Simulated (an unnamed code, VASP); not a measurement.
# Two plane-wave programs on YCo2Ge2

```
Y Co Ge
1.0
    -1.93243    1.93243    4.96172
     1.93243   -1.93243    4.96172
     1.93243    1.93243   -4.96172
Y Co Ge
1 2 2
Direct
  0.00000 0.00000 0.00000
  0.75000 0.25000 0.50000
  0.25000 0.75000 0.50000
  0.62791 0.62791 0.00000
  0.37209 0.37209 0.00000
```

Alike in both runs: functional LDA; k mesh 12 × 12 × 12; occupations gaussian, width 0.1 eV; no spin polarisation.

The unnamed code relaxed the structure, and its values are those at the end. VASP's run is a single point on that final structure, the one shown.

|  | VASP | unnamed code |
| --- | --- | --- |
| version | VASP 6.6.1 | unnamed code |
| potentials or method | VASP PAW LDA potentials, release 64 (Y_sv, Co, Ge_d) | scalar-relativistic, plane waves, PAW |
| plane-wave cutoff (eV) | 600 | 420 |
| valence electrons in the cell | 57 | 73 |

|  | VASP | unnamed code | unnamed code less VASP |
| --- | --- | --- | --- |
| gap on the k mesh at the Fermi level (eV) | none | none | - |
| pressure (GPa) | 0.3 | 0.0 | -0.33 |
| rms of the force components (eV/Å) | 0.006 | 0.000 | -0.0056 |

LDA's correlation is that of Perdew and Zunger in VASP and of Perdew and Wang (1992) in the unnamed code. A gap of «none» marks a metal or a gap that the smearing closes. VASP's potentials hold 57 valence electrons a cell and the unnamed code's 73, so a difference there can come from the potentials and not from the codes.

How long it took:

- unnamed code: 188 s of wall time on 1 thread of an Intel Xeon Platinum 8488C (Sapphire Rapids), started by `dft run input.yaml --threads 1 --pin off --max-ram 2560MiB --backend cpu --events-out ev --progress --plain --runs-dir out`.

Each time is that of a single run on a shared host, so it is rough. The unnamed code's time covers its whole relaxation, of 6 steps. The unnamed code was a development build. These times show the scale of the cost.
